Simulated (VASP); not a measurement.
# AlH2O2 (P-3m1) in VASP: single point with r2SCAN

Aim: the single point of AlH2O2 with r2SCAN.

Everything below comes from runs of VASP 6.6.1. Logs are shortened: lines on timing, memory, paths and dates and some standing lists are left out, and cuts for length are marked.

### Step 1. The cell of the first run

Symmetry: P-3m1, No. 164, trigonal system. The conventional cell has a = 2.890 Å, b = 2.890 Å, c = 5.872 Å, α = 90.00°, β = 90.00°, γ = 120.00°. Al (site symmetry -3m) has 6 O at 1.91 Å within 2.5 Å. Within 1.5 Å of H (site symmetry 3m) lie 1 O at 1.08 Å. O (site symmetry 3m) has 1 H at 1.08 Å within 1.5 Å.

### Step 2. Single point, r2SCAN

File POSCAR:

```
AlH2O2
1.0
    2.8896832410      0.0000000000      0.0000000000
   -1.4448416205      2.5025390956      0.0000000000
    0.0000000000      0.0000000000      5.8716408127
Al H O
1 2 2
Direct
    0.0000000000      0.0000000000      0.0000000000
    0.3333333333      0.6666666667      0.6568126490
    0.6666666667      0.3333333333      0.3431873510
    0.3333333333      0.6666666667      0.8406183137
    0.6666666667      0.3333333333      0.1593816863
```

File INCAR.step1:

```
SYSTEM = AlH2O2
PREC = Accurate ; ENCUT = 520
ISMEAR = 0 ; SIGMA = 0.1
LREAL = .False. ; LASPH = .True.
NELM = 100 ; NBANDS = 16
GGA = PE ; ALGO = Normal
EDIFF = 1E-4 ; LWAVE = .True.
LCHARG = .False.
```

File INCAR.step2:

```
SYSTEM = AlH2O2
PREC = Accurate ; ENCUT = 520
EDIFF = 1E-7 ; ISMEAR = 0
SIGMA = 0.1 ; LREAL = .False.
LASPH = .True. ; NELM = 100
ALGO = Normal ; ISIF = 2
LWAVE = .False. ; LCHARG = .False.
METAGGA = R2SCAN ; LMIXTAU = .True.
NBANDS = 16 ; ISTART = 1
```

File KPOINTS:

```
Automatic mesh
0
Gamma
  6 6 4
  0 0 0
```

Potentials or basis: VASP PAW PBE potentials, release 64 (Al, H, O).

Started as:

```sh
$ cat potpaw_PBE.64/Al/POTCAR potpaw_PBE.64/H/POTCAR potpaw_PBE.64/O/POTCAR > POTCAR
$ cp INCAR.step1 INCAR
$ mpirun -np 1 vasp_std > vasp.out
$ cp INCAR.step2 INCAR
$ mpirun -np 1 vasp_std > vasp.out
```

OUTCAR:

```text
SYSTEM = AlH2O2
   PREC = Accurate
   ENCUT = 520
   EDIFF = 1E-7
   ISMEAR = 0
   LREAL = .False.
   LASPH = .True.
   NELM = 100
   ISIF = 2
   METAGGA = R2SCAN
   ISTART = 1

 ion  position               nearest neighbor table
   1  0.000  0.000  0.000-   4 1.91   5 1.91   5 1.91   4 1.91   5 1.91   4 1.91
   2  0.333  0.667  0.657-   4 1.08
   3  0.667  0.333  0.343-   5 1.08
   4  0.333  0.667  0.841-   2 1.08   1 1.91   1 1.91   1 1.91
   5  0.667  0.333  0.159-   3 1.08   1 1.91   1 1.91   1 1.91

  LATTYP: Found a hexagonal cell.
 ALAT       =     2.8896832410
 C/A-ratio  =     2.0319323341

  Lattice vectors:

 A1 = (   2.8896832410,   0.0000000000,   0.0000000000)
 A2 = (  -1.4448416205,   2.5025390956,   0.0000000000)
 A3 = (   0.0000000000,   0.0000000000,   5.8716408127)

Analysis of symmetry for initial positions (statically):
=====================================================================
 Subroutine PRICEL returns:
 Original cell was already a primitive cell.

 Routine SETGRP: Setting up the symmetry group for a
 hexagonal supercell.

 Subroutine GETGRP returns: Found 12 space group operations
 (whereof 12 operations were pure point group operations)
 out of a pool of 24 trial point group operations.

The static configuration has the point symmetry D_3d.

Analysis of symmetry for dynamics (positions and initial velocities):
=====================================================================
 Subroutine PRICEL returns:
 Original cell was already a primitive cell.

 Routine SETGRP: Setting up the symmetry group for a
 hexagonal supercell.

 Subroutine GETGRP returns: Found 12 space group operations
 (whereof 12 operations were pure point group operations)
 out of a pool of 24 trial point group operations.

The dynamic configuration has the point symmetry D_3d.

 Subroutine INISYM returns: Found 12 space group operations
 (whereof 12 operations are pure point group operations),
 and found     1 'primitive' translations

----------------------------------------------------------------------------------------

                                     Primitive cell
[... 94 lines left out ...]
   ENCUT  =  520.0 eV  38.22 Ry    6.18 a.u.   5.37  5.37 10.92*2*pi/ulx,y,z
   NELM   =    100;   NELMIN=  2; NELMDL=  0     # of ELM steps
   EDIFF  = 0.1E-06   stopping-criterion for ELM
   LREAL  =      F    real-space projection
   EDIFFG = 0.1E-05   stopping-criterion for IOM
   NSW    =      0    number of steps for IOM
   IBRION =     -1    ionic relax: 0-MD 1-quasi-New 2-CG
   NFREE  =      0    steps in history (QN), initial steepest desc. (CG)
   ISIF   =      2    stress and relaxation
   ISYM   =      2    0-nonsym 1-usesym 2-fastsym
   POTIM  = 0.5000    time-step for ionic-motion
   TEBEG  =    0.0;   TEEND  =   0.0 temperature during run
   PSTRESS=    0.0 pullay stress
   NELECT =      17.0000    total number of electrons
   NUPDOWN=      -1.0000    fix difference up-down
   EMIN   =  10.00;   EMAX   =-10.00  energy-range for DOS
   EFERMI =   0.00;   METHOD = LEGACY
   ISMEAR =     0;   SIGMA  =   0.10  broadening in eV -4-tet -1-fermi 0-gaus
   EFERMI_NEDOS =   21; number of points for ismear=-14 and -15
   IALGO  =     38    algorithm
   IMIX   =      4    mixing-type and parameters
     AMIX     =   0.40;   BMIX     =  1.00
     AMIX_MAG =   1.60;   BMIX_MAG =  1.00
  volume/ion in A,a.u.               =       8.49        57.31
  Fermi-wavevector in a.u.,A,eV,Ry     =   1.206593  2.280131 19.808281  1.455868
  Thomas-Fermi vector in A             =   2.342256
   LORBIT       =      0    0 simple, 1 ext, 2 COOP (PROOUT), +10 PAW based schemes
   METAGGA = R2SCAN    functional components
   LHFCALC =     F    Hartree Fock is set to
   AEXX    =    0.0000 exact exchange contribution
   IVDW    =     0    specifies the selected vdW correction
   LEPSILON=     F    determine dielectric tensor
   LRPA    =     F    only Hartree local field effects (RPA)
 non-spin polarized calculation
 Gauss-broadening in eV      SIGMA  =   0.10
  energy-cutoff  :      520.00
  volume of cell :       42.46
 maximum number of plane-waves:      1174
 NGX is ok and might be reduce to    24
   NGX = 11   NGY = 11   NGZ = 21

 number of electron      16.9999994 magnetization

 Free energy of the ion-electron system (eV)
  ---------------------------------------------------
  ext. energy  EPLUGINS =         0.00000000
  ---------------------------------------------------
  free energy    TOTEN  =       -32.91051290 eV

  energy without entropy =      -32.90750589  energy(sigma->0) =      -32.90900939

 E-fermi :   6.9079     XC(G=0): -10.3104

 val. band max:        6.7991194275   @ k =   0.3333   0.0000   0.5000
 cond. band min:       6.9265010077   @ k =   0.3333   0.0000   0.2500
 fundamental gap:      0.1273815802
 Fermi energy:         6.9078792678

 k-point     1 :       0.0000    0.0000    0.0000
  band No.  band energies     occupation
      1     -20.1585      2.00000
      2     -18.3314      2.00000
      3      -7.2431      2.00000
      4      -3.5766      2.00000
      5      -1.5773      2.00000
      6      -1.5773      2.00000
[... 433 lines left out ...]
      3      -5.7266      2.00000
      4      -5.7266      2.00000
      5      -4.9323      2.00000
      6      -2.5604      2.00000
[... 8 lines left out ...]
     15      15.3720      0.00000
     16      17.5061      0.00000

------------------------ aborting loop because EDIFF is reached ----------------------------------------

  FORCE on cell =-STRESS in cart. coord.  units (eV):
  Direction    XX          YY          ZZ          XY          YZ          ZX
  --------------------------------------------------------------------------------------
  -------------------------------------------------------------------------------------
  Total       -0.1401889     -0.1401889      0.0554050      0.0000000      0.0000000     -0.0000000
  in kB       -5.2897307     -5.2897307      2.0905918      0.0000000      0.0000000     -0.0000000
  external PRESSURE =      -2.8296232 kB  Pullay stress =       0.0000000 kB

 VOLUME and BASIS-vectors are now :
 -----------------------------------------------------------------------------
  energy-cutoff  :      520.00
  volume of cell :       42.46
      direct lattice vectors                 reciprocal lattice vectors
     2.889683241  0.000000000  0.000000000     0.346058691  0.199797078  0.000000000
    -1.444841621  2.502539096  0.000000000     0.000000000  0.399594157  0.000000000
     0.000000000  0.000000000  5.871640813     0.000000000  0.000000000  0.170310145

 POSITION                                       TOTAL-FORCE (eV/Angst)
 -----------------------------------------------------------------------------------
      0.00000      0.00000      0.00000        -0.000000      0.000000      0.000000
     -0.00000      1.66836      3.85657        -0.000000     -0.000000     -0.069464
      1.44484      0.83418      2.01507        -0.000000      0.000000      0.069464
     -0.00000      1.66836      4.93581         0.000000      0.000000      0.069286
      1.44484      0.83418      0.93583         0.000000     -0.000000     -0.069286
 -----------------------------------------------------------------------------------
    total drift:                                0.000000      0.000000      0.000000

  FREE ENERGIE OF THE ION-ELECTRON SYSTEM (eV)
  ---------------------------------------------------
  free  energy   TOTEN  =       -32.9105128971 eV

  energy  without entropy=      -32.9075058917  energy(sigma->0) =      -32.90900939
```

OSZICAR.step1:

```text
N       E                     dE             d eps       ncg     rms          rms(c)
DAV:   1     0.649368961048E+02    0.64937E+02   -0.80305E+03   776   0.909E+02
DAV:   2    -0.254224957098E+02   -0.90359E+02   -0.85950E+02  1032   0.216E+02
DAV:   3    -0.294568960249E+02   -0.40344E+01   -0.40104E+01   976   0.467E+01
DAV:   4    -0.294853040801E+02   -0.28408E-01   -0.28407E-01   976   0.442E+00
DAV:   5    -0.294856680571E+02   -0.36398E-03   -0.36397E-03  1016   0.489E-01    0.996E+00
DAV:   6    -0.270328293585E+02    0.24528E+01   -0.63618E+00   912   0.214E+01    0.341E+00
DAV:   7    -0.270710940583E+02   -0.38265E-01   -0.30169E-01   864   0.386E+00    0.198E+00
DAV:   8    -0.270847140754E+02   -0.13620E-01   -0.33971E-02   960   0.173E+00    0.438E-01
DAV:   9    -0.270872227743E+02   -0.25087E-02   -0.67577E-03   944   0.592E-01    0.153E-01
DAV:  10    -0.270876107086E+02   -0.38793E-03   -0.76642E-04   872   0.209E-01    0.533E-02
DAV:  11    -0.270875762847E+02    0.34424E-04   -0.10812E-04   600   0.985E-02
   1 F= -.27087576E+02 E0= -.27086114E+02  d E =-.292451E-02
```

Wall time 3.4 min (1 thread of AMD EPYC 7R43 (Zen 3), shared host); peak memory 0.14 GiB.

What came out:

```yaml
Free_energy: -32.9105 eV
Pressure: -0.3 GPa
Largest_force: 0.069 eV/Å
Band_gap_on_the_k_mesh: zero (an odd number of electrons rules out a gap without spin polarisation)
```

Forces in eV/Å, atoms in the order of the input:
```
Al   0.000  0.000  0.000
H    0.000  0.000 -0.069
H    0.000  0.000  0.069
O    0.000  0.000  0.069
O    0.000  0.000 -0.069
```

Caveat: the k points lie up to 0.42 Å⁻¹ apart, too coarse for converged energies and pressures of a metal; the PAW data sets were made with another functional, which shifts forces and pressure a little; an odd number of electrons without spin polarisation forces a metal; a magnetic or distorted state may lie lower.

The gap in the log of VASP goes by the Fermi energy; the results here count the filled bands.